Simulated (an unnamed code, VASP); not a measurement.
## Two plane-wave programs on TiCo2

File INCAR:

```
PREC = Accurate
ENCUT = 520
EDIFF = 1E-6
ISMEAR = 0
SIGMA = 0.15
LREAL = False
LASPH = True
NELM = 60
ALGO = Fast
ISIF = 2
LWAVE = False
LCHARG = False
GGA = PS
NBANDS = 39
```

File KPOINTS:

```
Automatic mesh
0
Gamma
  12 12 12
```

The input POSCAR:

```
TiCo2
1.0
    0.0000000000      3.1452655868      3.5384237852
    3.1452655868      0.0000000000      3.5384237852
    3.1452655868      3.1452655868      0.0000000000
Ti Co
2 4
Direct
    0.5000000000      0.5000000000      0.5000000000
    0.7500000000      0.7500000000      0.7500000000
    0.1250000000      0.1250000000      0.1250000000
    0.6250000000      0.1250000000      0.1250000000
    0.1250000000      0.1250000000      0.6250000000
    0.1250000000      0.6250000000      0.1250000000
```

Input for the unnamed code:

```yaml
crystal:
  lattice:
    - [0.0, 3.1452655868, 3.5384237852]
    - [3.1452655868, 0.0, 3.5384237852]
    - [3.1452655868, 3.1452655868, 0.0]
  atoms:
    - { symbol: Ti, position: [0.5, 0.5, 0.5] }
    - { symbol: Ti, position: [0.75, 0.75, 0.75] }
    - { symbol: Co, position: [0.125, 0.125, 0.125] }
    - { symbol: Co, position: [0.625, 0.125, 0.125] }
    - { symbol: Co, position: [0.125, 0.125, 0.625] }
    - { symbol: Co, position: [0.125, 0.625, 0.125] }
basis:
  ecutwfc: 420
kpoints:
  mp_grid: { grid: [12, 12, 12] }
hamiltonian:
  xc: pbesol
scf:
  occupations: { method: gaussian, width: 0.15 }
output:
  forces: true
  stress: true
  eigenvalues: true
  write_density: true
  write_potential: true
  elf: true
  volumetric_format: npy
```

Change from the starting cell: strain -0.040 along x and y, +0.080 along z, atoms carried along.

Alike in both runs: task single point; functional PBEsol; k mesh 12 × 12 × 12; occupations gaussian, width 0.15 eV; no spin polarisation.

|  | VASP | unnamed code |
| --- | --- | --- |
| version | VASP 6.6.1 | unnamed code |
| potentials or method | VASP PAW PBE potentials, release 64 (Ti_sv, Co) | scalar-relativistic, plane waves, PAW |
| plane-wave cutoff (eV) | 520 | 420 |
| valence electrons in the cell | 60 | 92 |

```csv
,VASP,unnamed code,unnamed code less VASP
gap on the k mesh at the Fermi level (eV),none,none,-
pressure (GPa),2.2,3.0,+0.79
"traceless stress, the component that is largest in VASP (GPa)",-14.51,-14.99,-0.483
```

VASP's potentials were made for PBE, not for PBEsol. A gap of «none» marks a metal or a gap that the smearing closes. VASP's potentials hold 60 valence electrons a cell and the unnamed code's 92, so a difference there can come from the potentials and not from the codes.

Run times:

|  | unnamed code | VASP |
| --- | --- | --- |
| wall time | 29 s | not given |
| run on | 2 threads | 1 core |
| processor | Arm Neoverse V1 | Intel Xeon 6975P-C (Granite Rapids) |
| launch command | `dft run input.yaml --threads 2 --pin off --max-ram 5120MiB --backend cpu --events-out ev --progress --plain --runs-dir out` | `mpirun -np 1 vasp_std > vasp.out` |

Each run was timed once on a host shared with other jobs, which can slow it. A time includes anything else that the run computed. The unnamed code was a development build.
